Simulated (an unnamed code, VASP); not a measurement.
## NbAgSe2O7: VASP beside the unnamed code

```
CELL_PARAMETERS angstrom
5.40650 -3.89600 0.00000
5.40650 3.89600 0.00000
0.00000 0.00000 7.51026
ATOMIC_POSITIONS crystal
Nb 0.00000 0.00000 0.50000
Nb 0.00000 0.00000 0.00000
Ag 0.50000 0.50000 0.00000
Ag 0.50000 0.50000 0.50000
Se 0.52405 0.05340 0.25000
Se 0.47595 0.94660 0.75000
Se 0.05340 0.52405 0.75000
Se 0.94660 0.47595 0.25000
O 0.39391 0.31528 0.25000
O 0.60609 0.68472 0.75000
O 0.31528 0.39391 0.75000
O 0.68472 0.60609 0.25000
O 0.69763 0.03983 0.43526
O 0.30237 0.96017 0.93526
O 0.03983 0.69763 0.56474
O 0.96017 0.30237 0.06474
O 0.30237 0.96017 0.56474
O 0.69763 0.03983 0.06474
O 0.96017 0.30237 0.43526
O 0.03983 0.69763 0.93526
O 0.92020 0.07980 0.75000
O 0.07980 0.92020 0.25000
```

Change from the starting cell: z stretched by +2 %.

Alike in both runs: task electric field gradients; functional PBE; k mesh 4 × 4 × 3; occupations fermi-dirac, width 0.02 eV; no spin polarisation.

|  | VASP | unnamed code |
| --- | --- | --- |
| version | VASP 6.6.1 | unnamed code |
| potentials or method | VASP PAW PBE potentials, release 64 (Nb_sv, Ag, Se, O) | plane-wave PAW, scalar-relativistic |
| plane-wave cutoff (eV) | 520 | 420 |
| valence electrons in the cell | 156 | 212 |

The unnamed code gave:

| Item | Value |
| --- | --- |
| gap on the k mesh at the Fermi level (eV) | 1.68 |
| pressure (GPa) | -0.8 |
| traceless stress, the component that is largest in VASP (GPa) | -3.53 |
| rms of the force components (eV/Å) | 0.162 |
| size of Vzz on the site where it differs most (V/Å²) | 345.6 |

Question: What did VASP give for the same quantities?

Answer: gap on the k mesh at the Fermi level (eV): 1.67; pressure (GPa): -0.5; traceless stress, the component that is largest in VASP (GPa): -3.60; rms of the force components (eV/Å): 0.126; size of Vzz on the site where it differs most (V/Å²): 336.6.

Atom by atom the forces differ by 0.102 eV/Å (rms over components). VASP's potentials hold 156 valence electrons a cell and the unnamed code's 212, so a difference there can come from the potentials and not from the codes.

Time and hardware:

|  | VASP | unnamed code |
| --- | --- | --- |
| wall time | not given | 85 s |
| run on | 1 core | 1 thread |
| processor | Intel Xeon 8259CL | AMD EPYC 7R43 (Zen 3) |
| launch command | `mpirun -np 1 vasp_std > vasp.out` | `dft run input.yaml --threads 1 --pin off --max-ram 3072MiB --backend cpu --events-out ev --progress --plain --runs-dir out` |

Each time is that of a single run on a shared host, so it is rough. A time includes anything else that the run computed. The unnamed code was a development build.
